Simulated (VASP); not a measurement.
# Sr2AlO (P-3m1) in VASP: a series of runs

Sr2AlO is run at these levels: PBE; tasks: single point, relaxation of cell and atoms.

Program: VASP 6.6.1. These are calculated values, not measurements. Logs are shortened: lines on timing, memory, paths and dates and some standing lists are left out, and cuts for length are marked.

## Step 1: The cell of the first run

It takes space group P-3m1 (No. 164, trigonal). Conventional cell: a = 3.925 Å, b = 3.925 Å, c = 14.888 Å, α = 90.00°, β = 90.00°, γ = 120.00°. Within 3.4 Å of Sr (site symmetry 3m) lie 3 O at 2.54 Å. Sr (site symmetry 3m) has 3 O at 2.76 Å and 4 Al at 3.22 to 3.65 Å and 3 Sr at 3.54 Å within 3.7 Å. Al (site symmetry 3m) has 3 Al at 2.65 Å and 3 Sr at 3.22 Å within 3.5 Å. Within 3.4 Å of O (site symmetry 3m) lie 6 Sr at 2.54 to 2.76 Å.

The cell was built from a structure type or drawn by symmetry, and may not be a known phase.

## Step 2: Single point, PBE

Input file INCAR:

```
SYSTEM = Sr2AlO
ALGO = Normal
EDIFF = 1E-6
ENCUT = 600
GGA = PE
GGA_COMPAT = .False.
ISIF = 2
ISMEAR = 0
LASPH = .True.
LCHARG = .False.
LREAL = .False.
LWAVE = .False.
NBANDS = 39
NELM = 120
PREC = Accurate
SIGMA = 0.1
```

Input file KPOINTS:

```
k-points
0
Gamma
  6 6 2
  0 0 0
```

Input file POSCAR:

```
Sr2AlO
1.0
    3.9246272911      0.0000000000      0.0000000000
   -1.9623136455      3.3988269345      0.0000000000
    0.0000000000      0.0000000000     14.8881297282
Sr Al O
4 2 2
Direct
    0.6666666667      0.3333333333      0.8821593272
    0.3333333333      0.6666666667      0.1178406728
    0.6666666667      0.3333333333      0.3006388059
    0.3333333333      0.6666666667      0.6993611941
    0.3333333333      0.6666666667      0.4540473995
    0.6666666667      0.3333333333      0.5459526005
    0.0000000000      0.0000000000      0.8048623368
    0.0000000000      0.0000000000      0.1951376632
```

Potentials or basis: VASP PAW PBE potentials, release 64 (Sr_sv, Al, O).

Started as:

```bash
> cat potpaw_PBE.64/Sr_sv/POTCAR potpaw_PBE.64/Al/POTCAR potpaw_PBE.64/O/POTCAR > POTCAR
> mpirun -np 1 vasp_std > vasp.out
```

OUTCAR:

```text
SYSTEM = Sr2AlO
   EDIFF = 1E-6
   ENCUT = 600
   GGA = PE
   ISIF = 2
   ISMEAR = 0
   LASPH = .True.
   LREAL = .False.
   NELM = 120
   PREC = Accurate

 ion  position               nearest neighbor table
   1  0.667  0.333  0.882-   7 2.54   7 2.54   7 2.54   4 3.54   4 3.54   4 3.54   2 4.18   2 4.18
                             2 4.18
   2  0.333  0.667  0.118-   8 2.54   8 2.54   8 2.54   3 3.54   3 3.54   3 3.54   1 4.18   1 4.18
                             1 4.18
   3  0.667  0.333  0.301-   8 2.76   8 2.76   8 2.76   5 3.22   5 3.22   5 3.22   2 3.54   2 3.54
                             2 3.54   6 3.65
   4  0.333  0.667  0.699-   7 2.76   7 2.76   7 2.76   6 3.22   6 3.22   6 3.22   1 3.54   1 3.54
                             1 3.54   5 3.65
   5  0.333  0.667  0.454-   6 2.65   6 2.65   6 2.65   3 3.22   3 3.22   3 3.22   4 3.65
   6  0.667  0.333  0.546-   5 2.65   5 2.65   5 2.65   4 3.22   4 3.22   4 3.22   3 3.65
   7  0.000  0.000  0.805-   1 2.54   1 2.54   1 2.54   4 2.76   4 2.76   4 2.76
   8  0.000  0.000  0.195-   2 2.54   2 2.54   2 2.54   3 2.76   3 2.76   3 2.76

  LATTYP: Found a hexagonal cell.
 ALAT       =     3.9246272911
 C/A-ratio  =     3.7935142942

  Lattice vectors:

 A1 = (   3.9246272911,   0.0000000000,   0.0000000000)
 A2 = (  -1.9623136455,   3.3988269345,   0.0000000000)
 A3 = (   0.0000000000,   0.0000000000,  14.8881297282)

Analysis of symmetry for initial positions (statically):
=====================================================================
 Subroutine PRICEL returns:
 Original cell was already a primitive cell.

 Routine SETGRP: Setting up the symmetry group for a
 hexagonal supercell.

 Subroutine GETGRP returns: Found 12 space group operations
 (whereof 12 operations were pure point group operations)
 out of a pool of 24 trial point group operations.

The static configuration has the point symmetry D_3d.

Analysis of symmetry for dynamics (positions and initial velocities):
=====================================================================
 Subroutine PRICEL returns:
 Original cell was already a primitive cell.

 Routine SETGRP: Setting up the symmetry group for a
 hexagonal supercell.

 Subroutine GETGRP returns: Found 12 space group operations
 (whereof 12 operations were pure point group operations)
 out of a pool of 24 trial point group operations.

The dynamic configuration has the point symmetry D_3d.

 Subroutine INISYM returns: Found 12 space group operations
 (whereof 12 operations are pure point group operations),
 and found     1 'primitive' translations

----------------------------------------------------------------------------------------

                                     Primitive cell

  volume of cell :     198.5947

  direct lattice vectors                    reciprocal lattice vectors
     3.924627291  0.000000000  0.000000000     0.254801265  0.147109579  0.000000000
    -1.962313646  3.398826935  0.000000000     0.000000000  0.294219158  0.000000000
     0.000000000  0.000000000 14.888129728     0.000000000  0.000000000  0.067167604

  length of vectors
     3.924627291  3.924627291 14.888129728     0.294219158  0.294219158  0.067167604

  position of ions in fractional coordinates (direct lattice)
     0.666666667  0.333333333  0.882159327
     0.333333333  0.666666667  0.117840673
     0.666666667  0.333333333  0.300638806
     0.333333333  0.666666667  0.699361194
     0.333333333  0.666666667  0.454047399
     0.666666667  0.333333333  0.545952601
     0.000000000  0.000000000  0.804862337
     0.000000000  0.000000000  0.195137663

  ion indices of the primitive-cell ions
   primitive index   ion index
                 1           1
                 2           2
                 3           3
                 4           4
                 5           5
                 6           6
                 7           7
                 8           8

----------------------------------------------------------------------------------------

 KPOINTS: k-points

Automatic generation of k-mesh.
 Grid dimensions read from file:
 generate k-points for:    6    6    2

 Generating k-lattice:

  Cartesian coordinates                     Fractional coordinates (reciprocal lattice)
     0.042466878  0.024518263  0.000000000     0.166666667  0.000000000  0.000000000
     0.000000000  0.049036526  0.000000000     0.000000000  0.166666667  0.000000000
     0.000000000  0.000000000  0.033583802     0.000000000  0.000000000  0.500000000

  Length of vectors
     0.049036526  0.049036526  0.033583802

  Shift w.r.t. Gamma in fractional coordinates (k-lattice)
     0.000000000  0.000000000  0.000000000

 Subroutine IBZKPT returns following result:
 ===========================================

 Found     14 irreducible k-points:

 Following reciprocal coordinates:
            Coordinates               Weight
  0.000000  0.000000  0.000000      1.000000
  0.166667  0.000000  0.000000      6.000000
  0.333333  0.000000  0.000000      6.000000
  0.500000 -0.000000  0.000000      3.000000
  0.166667  0.166667  0.000000      6.000000
  0.333333  0.166667  0.000000     12.000000
  0.333333  0.333333  0.000000      2.000000
  0.000000  0.000000  0.500000      1.000000
  0.166667  0.000000  0.500000      6.000000
  0.333333  0.000000  0.500000      6.000000
  0.500000 -0.000000  0.500000      3.000000
  0.166667  0.166667  0.500000      6.000000
  0.333333  0.166667  0.500000     12.000000
  0.333333  0.333333  0.500000      2.000000
   k-points           NKPTS =     14   k-points in BZ     NKDIM =     14   number of bands    NBANDS=     39
   number of dos      NEDOS =    301   number of ions     NIONS =      8
   total plane-waves  NPLWV = 122880
   dimension x,y,z NGX =    32 NGY =   32 NGZ =  120
   dimension x,y,z NGXF=    64 NGYF=   64 NGZF=  240
   ions per type =               4   2   2
   NGX,Y,Z   is equivalent  to a cutoff of  13.56, 13.56, 13.40 a.u.
   NGXF,Y,Z  is equivalent  to a cutoff of  27.11, 27.11, 26.80 a.u.
 SYSTEM =  Sr2AlO
   PREC   = accura    normal or accurate (medium, high low for compatibility)
   ISTART =      0    job   : 0-new  1-cont  2-samecut
   ICHARG =      2    charge: 1-file 2-atom 10-const
   ISPIN  =      1    spin polarized calculation?
   LNONCOLLINEAR =      F non collinear calculations
   LSORBIT =      F    spin-orbit coupling
   LASPH  =      T    aspherical Exc in radial PAW
   ENCUT  =  600.0 eV  44.10 Ry    6.64 a.u.   7.84  7.84 29.74*2*pi/ulx,y,z
   NELM   =    120;   NELMIN=  2; NELMDL= -5     # of ELM steps
   EDIFF  = 0.1E-05   stopping-criterion for ELM
   LREAL  =      F    real-space projection
   EDIFFG = 0.1E-04   stopping-criterion for IOM
   NSW    =      0    number of steps for IOM
   IBRION =     -1    ionic relax: 0-MD 1-quasi-New 2-CG
   NFREE  =      0    steps in history (QN), initial steepest desc. (CG)
   ISIF   =      2    stress and relaxation
   ISYM   =      2    0-nonsym 1-usesym 2-fastsym
   POTIM  = 0.5000    time-step for ionic-motion
   TEBEG  =    0.0;   TEEND  =   0.0 temperature during run
   PSTRESS=    0.0 pullay stress
   NELECT =      58.0000    total number of electrons
   NUPDOWN=      -1.0000    fix difference up-down
   EMIN   =  10.00;   EMAX   =-10.00  energy-range for DOS
   EFERMI =   0.00;   METHOD = LEGACY
   ISMEAR =     0;   SIGMA  =   0.10  broadening in eV -4-tet -1-fermi 0-gaus
   EFERMI_NEDOS =   21; number of points for ismear=-14 and -15
   IALGO  =     38    algorithm
   IMIX   =      4    mixing-type and parameters
     AMIX     =   0.40;   BMIX     =  1.00
     AMIX_MAG =   1.60;   BMIX_MAG =  1.00
  volume/ion in A,a.u.               =      24.82       167.52
  Fermi-wavevector in a.u.,A,eV,Ry     =   1.086163  2.052550 16.051471  1.179750
  Thomas-Fermi vector in A             =   2.222293
   LORBIT       =      0    0 simple, 1 ext, 2 COOP (PROOUT), +10 PAW based schemes
   GGA     = PE    functional components
   LHFCALC =     F    Hartree Fock is set to
   AEXX    =    0.0000 exact exchange contribution
   IVDW    =     0    specifies the selected vdW correction
   LEPSILON=     F    determine dielectric tensor
   LRPA    =     F    only Hartree local field effects (RPA)
 non-spin polarized calculation
 Gauss-broadening in eV      SIGMA  =   0.10
  energy-cutoff  :      600.00
  volume of cell :      198.59
 maximum number of plane-waves:      6642
 NGX is ok and might be reduce to    32
   NGX = 15   NGY = 15   NGZ = 59

 number of electron      57.9999994 magnetization

 Free energy of the ion-electron system (eV)
  ---------------------------------------------------
  ext. energy  EPLUGINS =         0.00000000
  ---------------------------------------------------
  free energy    TOTEN  =       -33.41898861 eV

  energy without entropy =      -33.38657346  energy(sigma->0) =      -33.40278103

 E-fermi :   3.6226     XC(G=0):  -8.9605

 val. band max:        3.5821813669   @ k =   0.3333   0.1667   0.0000
 cond. band min:       3.6404252227   @ k =   0.1667   0.1667   0.5000
 fundamental gap:      0.0582438558
 Fermi energy:         3.6225924801

 k-point     1 :       0.0000    0.0000    0.0000
  band No.  band energies     occupation
      1     -32.2797      2.00000
      2     -32.2698      2.00000
      3     -31.8198      2.00000
      4     -31.8196      2.00000
      5     -15.3634      2.00000
      6     -15.3213      2.00000
[... 31 lines left out ...]
     38       7.0002      0.00000
     39       7.3404      0.00000

 k-point     2 :       0.1667    0.0000    0.0000
  band No.  band energies     occupation
      1     -32.2693      2.00000
      2     -32.2606      2.00000
      3     -31.8126      2.00000
      4     -31.8125      2.00000
      5     -15.3812      2.00000
      6     -15.3633      2.00000
[... 493 lines left out ...]
     38       7.0992      0.00000
     39       7.5326      0.00000

 k-point    14 :       0.3333    0.3333    0.5000
  band No.  band energies     occupation
      1     -32.2306      2.00000
      2     -32.2306      2.00000
      3     -31.7873      2.00000
      4     -31.7873      2.00000
      5     -15.5340      2.00000
      6     -15.5214      2.00000
[... 31 lines left out ...]
     38       6.6105      0.00000
     39       7.8966      0.00000

------------------------ aborting loop because EDIFF is reached ----------------------------------------

  FORCE on cell =-STRESS in cart. coord.  units (eV):
  Direction    XX          YY          ZZ          XY          YZ          ZX
  --------------------------------------------------------------------------------------
  -------------------------------------------------------------------------------------
  Total        0.7089495      0.7089495      7.0563741      0.0000000      0.0000000      0.0000000
  in kB        5.7195025      5.7195025     56.9278214      0.0000000      0.0000000      0.0000000
  external PRESSURE =      22.7889421 kB  Pullay stress =       0.0000000 kB

 VOLUME and BASIS-vectors are now :
 -----------------------------------------------------------------------------
  energy-cutoff  :      600.00
  volume of cell :      198.59
      direct lattice vectors                 reciprocal lattice vectors
     3.924627291  0.000000000  0.000000000     0.254801265  0.147109579  0.000000000
    -1.962313646  3.398826935  0.000000000     0.000000000  0.294219158  0.000000000
     0.000000000  0.000000000 14.888129728     0.000000000  0.000000000  0.067167604

 POSITION                                       TOTAL-FORCE (eV/Angst)
 -----------------------------------------------------------------------------------
      1.96231      1.13294     13.13370        -0.000000      0.000000      0.050902
     -0.00000      2.26588      1.75443        -0.000000     -0.000000     -0.050902
      1.96231      1.13294      4.47595         0.000000      0.000000      0.073689
     -0.00000      2.26588     10.41218         0.000000     -0.000000     -0.073689
     -0.00000      2.26588      6.75992        -0.000000     -0.000000     -0.135848
      1.96231      1.13294      8.12821         0.000000      0.000000      0.135848
      0.00000      0.00000     11.98289        -0.000000      0.000000     -0.038892
      0.00000      0.00000      2.90523         0.000000      0.000000      0.038892
 -----------------------------------------------------------------------------------
    total drift:                               -0.000000      0.000000      0.000000

  FREE ENERGIE OF THE ION-ELECTRON SYSTEM (eV)
  ---------------------------------------------------
  free  energy   TOTEN  =       -33.4189886114 eV

  energy  without entropy=      -33.3865734574  energy(sigma->0) =      -33.40278103
```

Run time: 4.8 min. Hardware: 1 thread of Intel Xeon 8259CL, shared host; peak memory 0.41 GiB.

What came out:

```yaml
Free_energy: -33.4190 eV
Pressure: 2.3 GPa
Largest_force: 0.136 eV/Å
Band_gap_on_the_k_mesh: zero (bands 29 and 30 overlap by 1.10 eV)
```

Forces on the atoms (eV/Å):
```
Sr   0.000  0.000  0.051
Sr   0.000  0.000 -0.051
Sr   0.000  0.000  0.074
Sr   0.000  0.000 -0.074
Al   0.000  0.000 -0.136
Al   0.000  0.000  0.136
O    0.000  0.000 -0.039
O    0.000  0.000  0.039
```

## Step 3: Single point, PBE

This run uses another cell than the first one, of 25.63 Å³/atom.

Input file INCAR:

```
PREC = Accurate
ENCUT = 600
EDIFF = 1E-6
ISMEAR = 0
SIGMA = 0.2
LREAL = F
LASPH = T
NELM = 120
ALGO = Normal
ISIF = 2
LWAVE = F
LCHARG = F
GGA = PE
NBANDS = 39
GGA_COMPAT = F
```

Input file KPOINTS:

```
Automatic mesh
0
Gamma
  6 6 2
```

Input file POSCAR:

```
Sr2AlO
1.0
    3.8156470551      0.0000000000      0.0000000000
   -1.9078235276      3.3044472816      0.0000000000
    0.0000000000      0.0000000000     16.2609047252
Sr Al O
4 2 2
Direct
    0.6666666667      0.3333333333      0.8845108465
    0.3333333333      0.6666666667      0.1154891535
    0.6666666667      0.3333333333      0.2975025811
    0.3333333333      0.6666666667      0.7024974189
    0.3333333333      0.6666666667      0.4497457338
    0.6666666667      0.3333333333      0.5502542662
    0.0000000000      0.0000000000      0.8026451112
    0.0000000000      0.0000000000      0.1973548888
```

Potentials or basis: VASP PAW PBE potentials, release 64 (Sr_sv, Al, O).

Started as:

```bash
> cat potpaw_PBE.64/Sr_sv/POTCAR potpaw_PBE.64/Al/POTCAR potpaw_PBE.64/O/POTCAR > POTCAR
> mpirun -np 1 vasp_std > vasp.out
```

Run time: 8.7 min. Hardware: 1 thread of Intel Xeon 8259CL, shared host; peak memory 0.42 GiB.

The run converged. Its results:

| Quantity | Value |
| --- | --- |
| Free energy | -33.7397 eV |
| Pressure | 0.1 GPa |
| Largest force | 0.173 eV/Å |
| Band gap on the k mesh | zero (bands 29 and 30 overlap by 0.77 eV) |

Forces on the atoms (eV/Å):
```
Sr   0.000  0.000 -0.020
Sr   0.000  0.000  0.020
Sr   0.000  0.000  0.079
Sr   0.000  0.000 -0.079
Al   0.000  0.000  0.173
Al   0.000  0.000 -0.173
O    0.000  0.000  0.059
O    0.000  0.000 -0.059
```

Stress tensor (GPa, compression positive):
```
 0.37  0.00  0.00
 0.00  0.37  0.00
 0.00  0.00 -0.33
```

Levels at points of the mesh, in eV from the Fermi level:
```csv
k point,band 26,band 27,band 28,band 29,band 30,band 31,band 32,band 33
"(0.00, 0.00, 0.00)",-3.61,-2.34,-0.85,-0.04,1.17,2.15,2.73,2.85
"(0.50, 0.00, 0.00)",-3.66,-1.32,-0.73,0.16,0.17,0.37,0.42,1.49
"(0.00, 0.00, 0.50)",-3.70,-2.06,-1.35,0.55,0.89,2.15,2.66,2.85
"(0.50, 0.00, 0.50)",-3.66,-1.32,-0.73,0.07,0.26,0.29,0.55,1.35
```

## Step 4: Single point, PBE

This run uses another cell than the first one, of 25.80 Å³/atom.

Input file INCAR:

```
  PREC = Accurate
  ENCUT = 600
  EDIFF = 1E-6
  ISMEAR = 0
  SIGMA = 0.1
  LREAL = False
  LASPH = True
  NELM = 120
  ALGO = Normal
  ISIF = 2
  LWAVE = False
  LCHARG = False
  GGA = PE
  NBANDS = 39
  GGA_COMPAT = False
```

KPOINTS is that of step 3.

Input file POSCAR:

```
Sr2AlO
1.0
    3.8458525296      0.0000000000      0.0000000000
   -1.9229262648      3.3306059898      0.0000000000
    0.0000000000      0.0000000000     16.1124867794
Sr Al O
4 2 2
Direct
    0.6666666667      0.3333333333      0.8830153847
    0.3333333333      0.6666666667      0.1169846153
    0.6666666667      0.3333333333      0.2997144765
    0.3333333333      0.6666666667      0.7002855235
    0.3333333333      0.6666666667      0.4515352039
    0.6666666667      0.3333333333      0.5484647961
    0.0000000000      0.0000000000      0.8038742617
    0.0000000000      0.0000000000      0.1961257383
```

Started as:

```bash
> cat potpaw_PBE.64/Sr_sv/POTCAR potpaw_PBE.64/Al/POTCAR potpaw_PBE.64/O/POTCAR > POTCAR
> mpirun -np 1 vasp_std > vasp.out
```

Wall time 7.9 min (1 thread of Intel Xeon 8259CL, shared host); peak memory 0.44 GiB.

Results (log left out):

- Free energy: -33.7366 eV
- Pressure: 0.1 GPa
- Largest force: 0.048 eV/Å
- Band gap on the k mesh: zero (bands 29 and 30 overlap by 0.81 eV)

Forces in eV/Å, atoms in the order of the input:
```
Sr   0.000  0.000  0.033
Sr   0.000  0.000 -0.033
Sr   0.000  0.000  0.017
Sr   0.000  0.000 -0.017
Al   0.000  0.000 -0.014
Al   0.000  0.000  0.014
O    0.000  0.000 -0.048
O    0.000  0.000  0.048
```

Levels at points of the mesh, in eV from the Fermi level:
```
           k point  band 26  band 27  band 28  band 29  band 30  band 31  band 32  band 33
(0.00, 0.00, 0.00)    -3.53    -2.27    -0.80     0.07     1.19     2.22     2.85     2.85
(0.50, 0.00, 0.00)    -3.73    -1.33    -0.70     0.22     0.26     0.37     0.46     1.26
(0.00, 0.00, 0.50)    -3.62    -1.98    -1.30     0.67     0.91     2.23     2.81     2.81
(0.50, 0.00, 0.50)    -3.73    -1.32    -0.70     0.14     0.32     0.33     0.58     1.26
```

(Continued in part 2 of 2.)
